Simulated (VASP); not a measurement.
# SrMnP (P4/nmm) in VASP: single point with PBEsol

Aim: the single point of SrMnP with PBEsol.

Everything below comes from runs of VASP 6.6.1. Logs are shortened: lines on timing, memory, paths and dates and some standing lists are left out, and cuts for length are marked.

## 1. The cell of the first run

It takes space group P4/nmm (No. 129, tetragonal). The conventional cell has a = 4.388 Å, b = 4.388 Å, c = 7.499 Å, α = 90.00°, β = 90.00°, γ = 90.00°. Mn (site symmetry -4m2) has 4 P at 2.68 Å and 4 Mn at 3.10 Å and 4 Sr at 3.33 Å within 3.5 Å. Within 4.4 Å of Sr (site symmetry 4mm) lie 6 P at 3.25 to 4.04 Å and 4 Mn at 3.33 Å and 8 Sr at 3.98 to 4.39 Å. P (site symmetry 4mm) has 4 Mn at 2.68 Å and 5 Sr at 3.25 to 3.46 Å within 3.5 Å.

## 2. Single point, PBEsol

POSCAR reads:

```
SrMnP
1.0
    4.3876730000      0.0000000000      0.0000000000
    0.0000000000      4.3876730000      0.0000000000
    0.0000000000      0.0000000000      7.4989320000
Mn Sr P
2 2 2
Direct
    0.0000000000      0.0000000000      0.0000000000
    0.5000000000      0.5000000000      0.0000000000
    0.5000000000      0.0000000000      0.6665000000
    0.0000000000      0.5000000000      0.3335000000
    0.5000000000      0.0000000000      0.2056000000
    0.0000000000      0.5000000000      0.7944000000
```

INCAR.step1 reads:

```
SYSTEM = SrMnP
ALGO = Normal ; EDIFF = 1E-6
ENCUT = 520 ; GGA = PS
ISIF = 2 ; ISMEAR = 0
LASPH = .True. ; LCHARG = .True.
LMAXMIX = 4 ; LREAL = .False.
LWAVE = .False. ; NBANDS = 37
NELM = 80 ; PREC = Accurate
SIGMA = 0.0351
```

KPOINTS.step1 reads:

```
k-points
0
Gamma
  8 8 5
  0 0 0
```

INCAR.step2 reads:

```
SYSTEM = SrMnP
ALGO = Normal ; EDIFF = 1E-6
ENCUT = 520 ; GGA = PS
ICHARG = 11 ; ISIF = 2
ISMEAR = -5 ; LASPH = .True.
LCHARG = .False. ; LMAXMIX = 4
LORBIT = 11 ; LREAL = .False.
LWAVE = .False. ; NEDOS = 1001
NELM = 80 ; PREC = Accurate
SIGMA = 0.0351
```

KPOINTS.step2 reads:

```
k-points
0
Gamma
  12 12 8
  0 0 0
```

Potentials or basis: VASP PAW PBE potentials, release 64 (Mn_pv, Sr_sv, P).

Started as:

```
$ cat potpaw_PBE.64/Mn_pv/POTCAR potpaw_PBE.64/Sr_sv/POTCAR potpaw_PBE.64/P/POTCAR > POTCAR
$ cp INCAR.step1 INCAR
$ cp KPOINTS.step1 KPOINTS
$ mpirun -np 1 vasp_std > vasp.out
$ cp INCAR.step2 INCAR
$ cp KPOINTS.step2 KPOINTS
$ mpirun -np 1 vasp_std > vasp.out
```

OUTCAR:

```text
SYSTEM = SrMnP
   EDIFF = 1E-6
   ENCUT = 520
   GGA = PS
   ICHARG = 11
   ISIF = 2
   ISMEAR = -5
   LASPH = .True.
   LORBIT = 11
   LREAL = .False.
   NELM = 80
   PREC = Accurate

 ion  position               nearest neighbor table
   1  0.000  0.000  0.000-   5 2.68   6 2.68   6 2.68   5 2.68   2 3.10   2 3.10   2 3.10   2 3.10
                             3 3.33   3 3.33   4 3.33   4 3.33
   2  0.500  0.500  0.000-   5 2.68   6 2.68   5 2.68   6 2.68   1 3.10   1 3.10   1 3.10   1 3.10
                             3 3.33   4 3.33   3 3.33   4 3.33
   3  0.500  0.000  0.666-   6 3.25   6 3.25   6 3.25   6 3.25   2 3.33   1 3.33   1 3.33   2 3.33
                             5 3.46   4 3.98   4 3.98   4 3.98   4 3.98   5 4.04
   4  0.000  0.500  0.334-   5 3.25   5 3.25   5 3.25   5 3.25   2 3.33   2 3.33   1 3.33   1 3.33
                             6 3.46   3 3.98   3 3.98   3 3.98   3 3.98   6 4.04
   5  0.500  0.000  0.206-   1 2.68   2 2.68   2 2.68   1 2.68   4 3.25   4 3.25   4 3.25   4 3.25
                             3 3.46   3 4.04
   6  0.000  0.500  0.794-   1 2.68   2 2.68   1 2.68   2 2.68   3 3.25   3 3.25   3 3.25   3 3.25
                             4 3.46   4 4.04

  LATTYP: Found a simple tetragonal cell.
 ALAT       =     4.3876730000
 C/A-ratio  =     1.7090909008

  Lattice vectors:

 A1 = (   4.3876730000,   0.0000000000,   0.0000000000)
 A2 = (   0.0000000000,   4.3876730000,   0.0000000000)
 A3 = (   0.0000000000,   0.0000000000,   7.4989320000)

Analysis of symmetry for initial positions (statically):
=====================================================================
 Subroutine PRICEL returns:
 Original cell was already a primitive cell.

 Routine SETGRP: Setting up the symmetry group for a
 simple tetragonal supercell.

 Subroutine GETGRP returns: Found 16 space group operations
 (whereof  8 operations were pure point group operations)
 out of a pool of 16 trial point group operations.

The static configuration has the point symmetry D_2d.
 The point group associated with its full space group is D_4h.

Analysis of symmetry for dynamics (positions and initial velocities):
=====================================================================
 Subroutine PRICEL returns:
 Original cell was already a primitive cell.

 Routine SETGRP: Setting up the symmetry group for a
 simple tetragonal supercell.

 Subroutine GETGRP returns: Found 16 space group operations
 (whereof  8 operations were pure point group operations)
 out of a pool of 16 trial point group operations.

The dynamic configuration has the point symmetry D_2d.
 The point group associated with its full space group is D_4h.

 Subroutine INISYM returns: Found 16 space group operations
 (whereof  8 operations are pure point group operations),
 and found     1 'primitive' translations

----------------------------------------------------------------------------------------

                                     Primitive cell

  volume of cell :     144.3670

  direct lattice vectors                    reciprocal lattice vectors
     4.387673000  0.000000000  0.000000000     0.227911241  0.000000000  0.000000000
     0.000000000  4.387673000  0.000000000     0.000000000  0.227911241  0.000000000
     0.000000000  0.000000000  7.498932000     0.000000000  0.000000000  0.133352323

  length of vectors
     4.387673000  4.387673000  7.498932000     0.227911241  0.227911241  0.133352323

  position of ions in fractional coordinates (direct lattice)
     0.000000000  0.000000000  0.000000000
     0.500000000  0.500000000  0.000000000
     0.500000000  0.000000000  0.666500000
     0.000000000  0.500000000  0.333500000
     0.500000000  0.000000000  0.205600000
     0.000000000  0.500000000  0.794400000

  ion indices of the primitive-cell ions
   primitive index   ion index
                 1           1
                 2           2
                 3           3
                 4           4
                 5           5
                 6           6

----------------------------------------------------------------------------------------

 KPOINTS: k-points

Automatic generation of k-mesh.
 Grid dimensions read from file:
 generate k-points for:   12   12    8

 Generating k-lattice:

  Cartesian coordinates                     Fractional coordinates (reciprocal lattice)
     0.018992603  0.000000000  0.000000000     0.083333333  0.000000000  0.000000000
     0.000000000  0.018992603  0.000000000     0.000000000  0.083333333  0.000000000
     0.000000000  0.000000000  0.016669040     0.000000000  0.000000000  0.125000000

  Length of vectors
     0.018992603  0.018992603  0.016669040

  Shift w.r.t. Gamma in fractional coordinates (k-lattice)
     0.000000000  0.000000000  0.000000000

 TETIRR: Found   1728 inequivalent tetrahedra from     6912

 Subroutine IBZKPT returns following result:
 ===========================================

 Found    140 irreducible k-points:

 Following reciprocal coordinates:
            Coordinates               Weight
  0.000000  0.000000  0.000000      1.000000
  0.083333  0.000000  0.000000      4.000000
  0.166667  0.000000  0.000000      4.000000
  0.250000  0.000000  0.000000      4.000000
  0.333333  0.000000  0.000000      4.000000
  0.416667  0.000000  0.000000      4.000000
[... 16 lines left out ...]
  0.333333  0.333333  0.000000      4.000000
  0.416667  0.333333  0.000000      8.000000
 [... further k-points ...]
   k-points           NKPTS =    140   k-points in BZ     NKDIM =    140   number of bands    NBANDS=     33
   number of dos      NEDOS =   1001   number of ions     NIONS =      6
   total plane-waves  NPLWV =  72576
   dimension x,y,z NGX =    36 NGY =   36 NGZ =   56
   dimension x,y,z NGXF=    72 NGYF=   72 NGZF=  112
   ions per type =               2   2   2
   NGX,Y,Z   is equivalent  to a cutoff of  13.64, 13.64, 12.41 a.u.
   NGXF,Y,Z  is equivalent  to a cutoff of  27.28, 27.28, 24.83 a.u.
 SYSTEM =  SrMnP
   PREC   = accura    normal or accurate (medium, high low for compatibility)
   ISTART =      0    job   : 0-new  1-cont  2-samecut
   ICHARG =     11    charge: 1-file 2-atom 10-const
   ISPIN  =      1    spin polarized calculation?
   LNONCOLLINEAR =      F non collinear calculations
   LSORBIT =      F    spin-orbit coupling
   LASPH  =      T    aspherical Exc in radial PAW
   ENCUT  =  520.0 eV  38.22 Ry    6.18 a.u.   8.16  8.16 13.94*2*pi/ulx,y,z
   NELM   =     80;   NELMIN=  2; NELMDL=  0     # of ELM steps
   EDIFF  = 0.1E-05   stopping-criterion for ELM
   LREAL  =      F    real-space projection
[... 7 lines left out ...]
   TEBEG  =    0.0;   TEEND  =   0.0 temperature during run
   PSTRESS=    0.0 pullay stress
   NELECT =      56.0000    total number of electrons
   NUPDOWN=      -1.0000    fix difference up-down
   EMIN   =  10.00;   EMAX   =-10.00  energy-range for DOS
   EFERMI =   0.00;   METHOD = LEGACY
   ISMEAR =    -5;   SIGMA  =   0.04  broadening in eV -4-tet -1-fermi 0-gaus
   EFERMI_NEDOS =   21; number of points for ismear=-14 and -15
   IALGO  =     38    algorithm
   IMIX   =      4    mixing-type and parameters
     AMIX     =   0.40;   BMIX     =  1.00
     AMIX_MAG =   1.60;   BMIX_MAG =  1.00
  volume/ion in A,a.u.               =      24.06       162.37
  Fermi-wavevector in a.u.,A,eV,Ry     =   1.193937  2.256214 19.394919  1.425486
  Thomas-Fermi vector in A             =   2.329940
   LORBIT       =     11    0 simple, 1 ext, 2 COOP (PROOUT), +10 PAW based schemes
   GGA     = PS    functional components
   LHFCALC =     F    Hartree Fock is set to
   AEXX    =    0.0000 exact exchange contribution
   IVDW    =     0    specifies the selected vdW correction
   LEPSILON=     F    determine dielectric tensor
   LRPA    =     F    only Hartree local field effects (RPA)
 non-spin polarized calculation
 Fermi weights with tetrahedron method with Bloechl corrections
  energy-cutoff  :      520.00
  volume of cell :      144.37
 maximum number of plane-waves:      3924
 NGX is ok and might be reduce to    36

 number of electron      56.0000012 magnetization

 Free energy of the ion-electron system (eV)
  ---------------------------------------------------
  ext. energy  EPLUGINS =         0.00000000
  ---------------------------------------------------
  free energy    TOTEN  =       -34.71026958 eV

  energy without entropy =      -34.71026958  energy(sigma->0) =      -34.71026958

 E-fermi :   4.4317     XC(G=0):  -9.7703

 val. band max:        4.4298378586   @ k =   0.2500   0.0000   0.0000
 cond. band min:       4.4114774870   @ k =   0.5000   0.1667   0.1250
 fundamental gap:     -0.0183603716
 Fermi energy:         4.4316566046

 k-point     1 :       0.0000    0.0000    0.0000
  band No.  band energies     occupation
      1     -43.0946      2.00000
      2     -43.0946      2.00000
      3     -43.0600      2.00000
      4     -43.0600      2.00000
      5     -42.9684      2.00000
      6     -42.9611      2.00000
[... 25 lines left out ...]
     32       5.6536      0.00000
     33       5.7573      0.00000

 k-point     2 :       0.0833    0.0000    0.0000
  band No.  band energies     occupation
      1     -43.0940      2.00000
      2     -43.0940      2.00000
      3     -43.0606      2.00000
      4     -43.0606      2.00000
      5     -42.9682      2.00000
      6     -42.9612      2.00000
[... 25 lines left out ...]
     32       5.4469      0.00000
     33       5.6665      0.00000
[... 754 lines left out ...]
     32       4.9942      0.00000
     33       5.4621      0.00000

 k-point    24 :       0.4167    0.3333    0.0000
  band No.  band energies     occupation
      1     -43.0973      2.00000
      2     -43.0929      2.00000
      3     -43.0625      2.00000
      4     -43.0580      2.00000
      5     -42.9651      2.00000
      6     -42.9642      2.00000
[... 25 lines left out ...]
     32       4.9234      0.00000
     33       5.4930      0.00000

 [... further k-points ...]

------------------------ aborting loop because EDIFF is reached ----------------------------------------

  FORCE on cell =-STRESS in cart. coord.  units (eV):
  Direction    XX          YY          ZZ          XY          YZ          ZX
  --------------------------------------------------------------------------------------
  -------------------------------------------------------------------------------------
  Total      -15.4847861    -15.4847861    -12.9113348      0.0000000      0.0000000     -0.0000000
  in kB     -171.8493406   -171.8493406   -143.2893138      0.0000000      0.0000000     -0.0000000
  external PRESSURE =    -162.3293316 kB  Pullay stress =       0.0000000 kB

 VOLUME and BASIS-vectors are now :
 -----------------------------------------------------------------------------
  energy-cutoff  :      520.00
  volume of cell :      144.37
      direct lattice vectors                 reciprocal lattice vectors
     4.387673000  0.000000000  0.000000000     0.227911241  0.000000000  0.000000000
     0.000000000  4.387673000  0.000000000     0.000000000  0.227911241  0.000000000
     0.000000000  0.000000000  7.498932000     0.000000000  0.000000000  0.133352323

 POSITION                                       TOTAL-FORCE (eV/Angst)
 -----------------------------------------------------------------------------------
      0.00000      0.00000      0.00000         0.000000      0.000000     -0.000000
      2.19384      2.19384      0.00000         0.000000     -0.000000     -0.000000
      2.19384      0.00000      4.99804         0.000000     -0.000000      0.843716
      0.00000      2.19384      2.50089        -0.000000     -0.000000     -0.843716
      2.19384      0.00000      1.54178        -0.000000     -0.000000     -2.385775
      0.00000      2.19384      5.95715         0.000000      0.000000      2.385775
 -----------------------------------------------------------------------------------
    total drift:                                0.000000      0.000000      0.000000

  FREE ENERGIE OF THE ION-ELECTRON SYSTEM (eV)
  ---------------------------------------------------
  free  energy   TOTEN  =       -34.7102695796 eV

  energy  without entropy=      -34.7102695796  energy(sigma->0) =      -34.71026958

 total charge

# of ion       s       p       d       tot
------------------------------------------
    1        0.229   6.157   5.092  11.477
    2        0.229   6.157   5.092  11.477
    3        2.021   5.727   0.231   7.980
    4        2.021   5.727   0.231   7.980
    5        1.017   1.354   0.000   2.371
    6        1.017   1.354   0.000   2.371
--------------------------------------------------
tot          6.534  26.475  10.646  43.655
```

Wall time 8 min (1 thread of Intel Xeon Platinum 8488C (Sapphire Rapids), shared host); peak memory 0.7 GiB.

Results:

```yaml
Valence_electrons_inside_the_program's_atomic_spheres: Mn 11.48; Sr 7.98; P 2.37
```

Caveat: the PAW data sets were made with another functional, which shifts forces and pressure a little; the run has no spin polarisation. Spin polarisation is off, so any magnetic state and its effect on volume and gap are missing.
